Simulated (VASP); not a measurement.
# GaSi2As (Pmn2_1) in VASP: single point with PBE

Aim: the single point of GaSi2As with PBE.

Program: VASP 6.6.1. These are calculated values, not measurements. Logs are shortened: lines on timing, memory, paths and dates and some standing lists are left out, and cuts for length are marked.

### 1 The cell of the first run

It takes space group Pmn2_1 (No. 31, orthorhombic). The conventional cell has a = 4.063 Å, b = 7.858 Å, c = 5.746 Å, α = 90.00°, β = 90.00°, γ = 90.00°. Si (site symmetry m) has 3 Si at 2.39 to 2.44 Å and 1 As at 2.41 Å within 3.2 Å. Within 3.2 Å of Si (site symmetry m) lie 3 Si at 2.39 to 2.44 Å and 1 Ga at 2.46 Å. Within 3.2 Å of Ga (site symmetry m) lie 1 Si at 2.46 Å and 3 As at 2.51 to 2.53 Å. As (site symmetry m) has 1 Si at 2.41 Å and 3 Ga at 2.51 to 2.53 Å within 3.2 Å.

### 2 Single point, PBE

INCAR

```
SYSTEM = GaSi2As
ALGO = Normal ; EDIFF = 1E-6
ENCUT = 400 ; GGA = PE
GGA_COMPAT = .FALSE. ; ISIF = 2
ISMEAR = 0 ; LASPH = .TRUE.
LCHARG = .FALSE. ; LREAL = .FALSE.
LWAVE = .FALSE. ; NBANDS = 36
NELM = 120 ; PREC = Accurate
SIGMA = 0.03
```

KPOINTS

```
k-points
0
G
  6 6 4
  0 0 0
```

POSCAR

```
GaSi2As
1.0
    4.0629736022      0.0000000000      0.0000000000
    0.0000000000      5.7459123563      0.0000000000
    0.0000000000      0.0000000000      7.8580010979
Si Ga As
4 2 2
Direct
    0.0000000000     -0.0008102078      0.0043416240
    0.5000000000      0.2341837031      0.0031867705
    0.5000000000      0.4991897922      0.2372545055
    0.0000000000      0.7341837031      0.2384093590
    0.0000000000      0.0026199766      0.4815344604
    0.5000000000      0.5026199766      0.7600616691
    0.5000000000      0.2640065281      0.4918735369
    0.0000000000      0.7640065281      0.7497225926
```

Potentials or basis: VASP PAW PBE potentials, release 64 (Si, Ga_d, As).

Launch:

```bash
$ cat potpaw_PBE.64/Si/POTCAR potpaw_PBE.64/Ga_d/POTCAR potpaw_PBE.64/As/POTCAR > POTCAR
$ mpirun -np 1 vasp_std > vasp.out
```

OUTCAR:

```text
SYSTEM = GaSi2As
   EDIFF = 1E-6
   ENCUT = 400
   GGA = PE
   ISIF = 2
   ISMEAR = 0
   LASPH = .TRUE.
   LREAL = .FALSE.
   NELM = 120
   PREC = Accurate

 ion  position               nearest neighbor table
   1  0.000  0.999  0.004-   4 2.39   8 2.41   2 2.44   2 2.44
   2  0.500  0.234  0.003-   3 2.39   1 2.44   1 2.44   6 2.46
   3  0.500  0.499  0.237-   2 2.39   7 2.41   4 2.44   4 2.44
   4  0.000  0.734  0.238-   1 2.39   3 2.44   3 2.44   5 2.46
   5  0.000  0.003  0.482-   4 2.46   8 2.51   7 2.53   7 2.53
   6  0.500  0.503  0.760-   2 2.46   7 2.51   8 2.53   8 2.53
   7  0.500  0.264  0.492-   3 2.41   6 2.51   5 2.53   5 2.53
   8  0.000  0.764  0.750-   1 2.41   5 2.51   6 2.53   6 2.53

  LATTYP: Found a simple orthorhombic cell.
 ALAT       =     4.0629736022
 B/A-ratio  =     1.4142135586
 C/A-ratio  =     1.9340517235

  Lattice vectors:

 A1 = (   4.0629736022,   0.0000000000,   0.0000000000)
 A2 = (   0.0000000000,   5.7459123563,   0.0000000000)
 A3 = (   0.0000000000,   0.0000000000,   7.8580010979)

Analysis of symmetry for initial positions (statically):
=====================================================================
 Subroutine PRICEL returns:
 Original cell was already a primitive cell.

 Routine SETGRP: Setting up the symmetry group for a
 simple orthorhombic supercell.

 Subroutine GETGRP returns: Found  4 space group operations
 (whereof  2 operations were pure point group operations)
 out of a pool of  8 trial point group operations.

The static configuration has the point symmetry C_1h.
 The point group associated with its full space group is C_2v.

Analysis of symmetry for dynamics (positions and initial velocities):
=====================================================================
 Subroutine PRICEL returns:
 Original cell was already a primitive cell.

 Routine SETGRP: Setting up the symmetry group for a
 simple orthorhombic supercell.

 Subroutine GETGRP returns: Found  4 space group operations
 (whereof  2 operations were pure point group operations)
 out of a pool of  8 trial point group operations.

The dynamic configuration has the point symmetry C_1h.
 The point group associated with its full space group is C_2v.

 Subroutine INISYM returns: Found  4 space group operations
 (whereof  2 operations are pure point group operations),
 and found     1 'primitive' translations

----------------------------------------------------------------------------------------

                                     Primitive cell

  volume of cell :     183.4489

  direct lattice vectors                    reciprocal lattice vectors
     4.062973602  0.000000000  0.000000000     0.246125153  0.000000000  0.000000000
     0.000000000  5.745912356  0.000000000     0.000000000  0.174036765  0.000000000
     0.000000000  0.000000000  7.858001098     0.000000000  0.000000000  0.127258827

  length of vectors
     4.062973602  5.745912356  7.858001098     0.246125153  0.174036765  0.127258827

  position of ions in fractional coordinates (direct lattice)
     0.000000000  0.999189792  0.004341624
     0.500000000  0.234183703  0.003186771
     0.500000000  0.499189792  0.237254505
     0.000000000  0.734183703  0.238409359
     0.000000000  0.002619977  0.481534460
     0.500000000  0.502619977  0.760061669
     0.500000000  0.264006528  0.491873537
     0.000000000  0.764006528  0.749722593

  ion indices of the primitive-cell ions
   primitive index   ion index
                 1           1
                 2           2
                 3           3
                 4           4
                 5           5
                 6           6
                 7           7
                 8           8

----------------------------------------------------------------------------------------

 KPOINTS: k-points

Automatic generation of k-mesh.
 Grid dimensions read from file:
 generate k-points for:    6    6    4

 Generating k-lattice:

  Cartesian coordinates                     Fractional coordinates (reciprocal lattice)
     0.041020859  0.000000000  0.000000000     0.166666667  0.000000000  0.000000000
     0.000000000  0.029006128  0.000000000     0.000000000  0.166666667  0.000000000
     0.000000000  0.000000000  0.031814707     0.000000000  0.000000000  0.250000000

  Length of vectors
     0.041020859  0.029006128  0.031814707

  Shift w.r.t. Gamma in fractional coordinates (k-lattice)
     0.000000000  0.000000000  0.000000000

 Subroutine IBZKPT returns following result:
 ===========================================

 Found     48 irreducible k-points:

 Following reciprocal coordinates:
            Coordinates               Weight
  0.000000  0.000000  0.000000      1.000000
  0.166667  0.000000  0.000000      2.000000
  0.333333  0.000000  0.000000      2.000000
  0.500000  0.000000  0.000000      1.000000
  0.000000  0.166667  0.000000      2.000000
  0.166667  0.166667  0.000000      4.000000
[... 16 lines left out ...]
  0.333333  0.166667  0.250000      8.000000
  0.500000  0.166667  0.250000      4.000000
 [... further k-points ...]
   k-points           NKPTS =     48   k-points in BZ     NKDIM =     48   number of bands    NBANDS=     36
   number of dos      NEDOS =    301   number of ions     NIONS =      8
   total plane-waves  NPLWV =  60480
   dimension x,y,z NGX =    28 NGY =   40 NGZ =   54
   dimension x,y,z NGXF=    56 NGYF=   80 NGZF=  108
   ions per type =               4   2   2
   NGX,Y,Z   is equivalent  to a cutoff of  11.46, 11.57, 11.42 a.u.
   NGXF,Y,Z  is equivalent  to a cutoff of  22.91, 23.15, 22.85 a.u.
 SYSTEM =  GaSi2As
   PREC   = accura    normal or accurate (medium, high low for compatibility)
   ISTART =      0    job   : 0-new  1-cont  2-samecut
   ICHARG =      2    charge: 1-file 2-atom 10-const
   ISPIN  =      1    spin polarized calculation?
   LNONCOLLINEAR =      F non collinear calculations
   LSORBIT =      F    spin-orbit coupling
   LASPH  =      T    aspherical Exc in radial PAW
   ENCUT  =  400.0 eV  29.40 Ry    5.42 a.u.   6.63  9.37 12.81*2*pi/ulx,y,z
   NELM   =    120;   NELMIN=  2; NELMDL= -5     # of ELM steps
   EDIFF  = 0.1E-05   stopping-criterion for ELM
   LREAL  =      F    real-space projection
   EDIFFG = 0.1E-04   stopping-criterion for IOM
   NSW    =      0    number of steps for IOM
   IBRION =     -1    ionic relax: 0-MD 1-quasi-New 2-CG
   NFREE  =      0    steps in history (QN), initial steepest desc. (CG)
   ISIF   =      2    stress and relaxation
   ISYM   =      2    0-nonsym 1-usesym 2-fastsym
   POTIM  = 0.5000    time-step for ionic-motion
   TEBEG  =    0.0;   TEEND  =   0.0 temperature during run
   PSTRESS=    0.0 pullay stress
   NELECT =      52.0000    total number of electrons
   NUPDOWN=      -1.0000    fix difference up-down
   EMIN   =  10.00;   EMAX   =-10.00  energy-range for DOS
   EFERMI =   0.00;   METHOD = LEGACY
   ISMEAR =     0;   SIGMA  =   0.03  broadening in eV -4-tet -1-fermi 0-gaus
   EFERMI_NEDOS =   21; number of points for ismear=-14 and -15
   IALGO  =     38    algorithm
   IMIX   =      4    mixing-type and parameters
     AMIX     =   0.40;   BMIX     =  1.00
     AMIX_MAG =   1.60;   BMIX_MAG =  1.00
  volume/ion in A,a.u.               =      22.93       154.75
  Fermi-wavevector in a.u.,A,eV,Ry     =   1.075402  2.032215 15.735000  1.156490
  Thomas-Fermi vector in A             =   2.211258
   LORBIT       =      0    0 simple, 1 ext, 2 COOP (PROOUT), +10 PAW based schemes
   GGA     = PE    functional components
   LHFCALC =     F    Hartree Fock is set to
   AEXX    =    0.0000 exact exchange contribution
   IVDW    =     0    specifies the selected vdW correction
   LEPSILON=     F    determine dielectric tensor
   LRPA    =     F    only Hartree local field effects (RPA)
 non-spin polarized calculation
 Gauss-broadening in eV      SIGMA  =   0.03
  energy-cutoff  :      400.00
  volume of cell :      183.45
 maximum number of plane-waves:      3362
 NGX is ok and might be reduce to    28
   NGX = 13   NGY = 19   NGZ = 25

 number of electron      52.0000058 magnetization

 Free energy of the ion-electron system (eV)
  ---------------------------------------------------
  ext. energy  EPLUGINS =         0.00000000
  ---------------------------------------------------
  free energy    TOTEN  =       -37.76452649 eV

  energy without entropy =      -37.76452649  energy(sigma->0) =      -37.76452649

 E-fermi :   4.5453     XC(G=0):  -9.2051

 val. band max:        4.3911255077   @ k =   0.0000   0.0000   0.0000
 cond. band min:       4.8004643269   @ k =   0.0000   0.5000   0.0000
 fundamental gap:      0.4093388192
 Fermi energy:         4.5453283727

 k-point     1 :       0.0000    0.0000    0.0000
  band No.  band energies     occupation
      1     -10.5068      2.00000
      2     -10.4412      2.00000
      3     -10.4309      2.00000
      4     -10.4144      2.00000
      5     -10.4135      2.00000
      6     -10.4134      2.00000
[... 28 lines left out ...]
     35       9.0952      0.00000
     36       9.2349      0.00000

 k-point     2 :       0.1667    0.0000    0.0000
  band No.  band energies     occupation
      1     -10.5046      2.00000
      2     -10.4494      2.00000
      3     -10.4350      2.00000
      4     -10.4163      2.00000
      5     -10.4105      2.00000
      6     -10.4065      2.00000
[... 28 lines left out ...]
     35       7.9419      0.00000
     36       8.0677      0.00000
[... 817 lines left out ...]
     35       9.1336      0.00000
     36       9.4436      0.00000

 k-point    24 :       0.5000    0.1667    0.2500
  band No.  band energies     occupation
      1     -10.4937      2.00000
      2     -10.4936      2.00000
      3     -10.4226      2.00000
      4     -10.4226      2.00000
      5     -10.3992      2.00000
      6     -10.3991      2.00000
[... 28 lines left out ...]
     35       9.4745      0.00000
     36       9.5523      0.00000

 [... further k-points ...]

------------------------ aborting loop because EDIFF is reached ----------------------------------------

  FORCE on cell =-STRESS in cart. coord.  units (eV):
  Direction    XX          YY          ZZ          XY          YZ          ZX
  --------------------------------------------------------------------------------------
  -------------------------------------------------------------------------------------
  Total       -5.2442391     -4.1394601     -0.0322978      0.0000000      0.0000000      0.0000000
  in kB      -45.8013188    -36.1525721     -0.2820776      0.0000000      0.0000000      0.0000000
  external PRESSURE =     -27.4119895 kB  Pullay stress =       0.0000000 kB

 VOLUME and BASIS-vectors are now :
 -----------------------------------------------------------------------------
  energy-cutoff  :      400.00
  volume of cell :      183.45
      direct lattice vectors                 reciprocal lattice vectors
     4.062973602  0.000000000  0.000000000     0.246125153  0.000000000  0.000000000
     0.000000000  5.745912356  0.000000000     0.000000000  0.174036765  0.000000000
     0.000000000  0.000000000  7.858001098     0.000000000  0.000000000  0.127258827

 POSITION                                       TOTAL-FORCE (eV/Angst)
 -----------------------------------------------------------------------------------
      0.00000      5.74126      0.03412         0.000000      0.011289      0.020040
      2.03149      1.34560      0.02504         0.000000      0.003543      0.007611
      2.03149      2.86830      1.86435         0.000000      0.011289     -0.020040
      0.00000      4.21856      1.87342         0.000000      0.003543     -0.007611
      0.00000      0.01505      3.78390         0.000000     -0.009835     -0.014627
      2.03149      2.88801      5.97257         0.000000     -0.009835      0.014627
      2.03149      1.51696      3.86514         0.000000     -0.004997      0.012121
      0.00000      4.38991      5.89132         0.000000     -0.004997     -0.012121
 -----------------------------------------------------------------------------------
    total drift:                                0.000000     -0.003037      0.000170

  FREE ENERGIE OF THE ION-ELECTRON SYSTEM (eV)
  ---------------------------------------------------
  free  energy   TOTEN  =       -37.7645264880 eV

  energy  without entropy=      -37.7645264880  energy(sigma->0) =      -37.76452649
```

Wall time 5.3 min (1 thread of Intel Xeon 8481C, shared host); peak memory 0.35 GiB.

Results:

| Item | Value |
| --- | --- |
| Free energy | -37.7645 eV |
| Pressure | -2.7 GPa |
| Largest force | 0.023 eV/Å |
| Band gap on the k mesh | 0.41 eV (least direct gap 0.66 eV) |

Forces in eV/Å, atoms in the order of the input:
```
Si   0.000  0.011  0.020
Si   0.000  0.004  0.008
Si   0.000  0.011 -0.020
Si   0.000  0.004 -0.008
Ga   0.000 -0.010 -0.015
Ga   0.000 -0.010  0.015
As   0.000 -0.005  0.012
As   0.000 -0.005 -0.012
```

Levels at points of the mesh, in eV from the valence-band top:
| k point | band 23 | band 24 | band 25 | band 26 | band 27 | band 28 | band 29 | band 30 |
| --- | --- | --- | --- | --- | --- | --- | --- | --- |
| (0.00, 0.00, 0.00) | -1.38 | -0.28 | -0.25 | 0.00 | 0.66 | 0.94 | 1.25 | 1.88 |
| (0.50, 0.00, 0.00) | -2.81 | -2.81 | -1.04 | -1.04 | 0.78 | 0.78 | 0.95 | 0.95 |
| (0.00, 0.50, 0.00) | -1.23 | -1.23 | -1.03 | -1.03 | 0.41 | 0.41 | 1.52 | 1.52 |
| (0.50, 0.50, 0.00) | -1.32 | -1.32 | -1.05 | -1.05 | 0.90 | 0.90 | 3.19 | 3.19 |
| (0.00, 0.00, 0.50) | -1.68 | -1.43 | -0.65 | -0.41 | 0.81 | 1.61 | 1.99 | 2.08 |
| (0.50, 0.00, 0.50) | -2.75 | -2.75 | -2.33 | -2.33 | 1.83 | 1.83 | 2.01 | 2.01 |
| (0.00, 0.50, 0.50) | -1.75 | -1.75 | -1.39 | -1.39 | 1.43 | 1.43 | 1.97 | 1.97 |
| (0.50, 0.50, 0.50) | -2.11 | -2.11 | -1.98 | -1.98 | 2.35 | 2.35 | 2.73 | 2.73 |
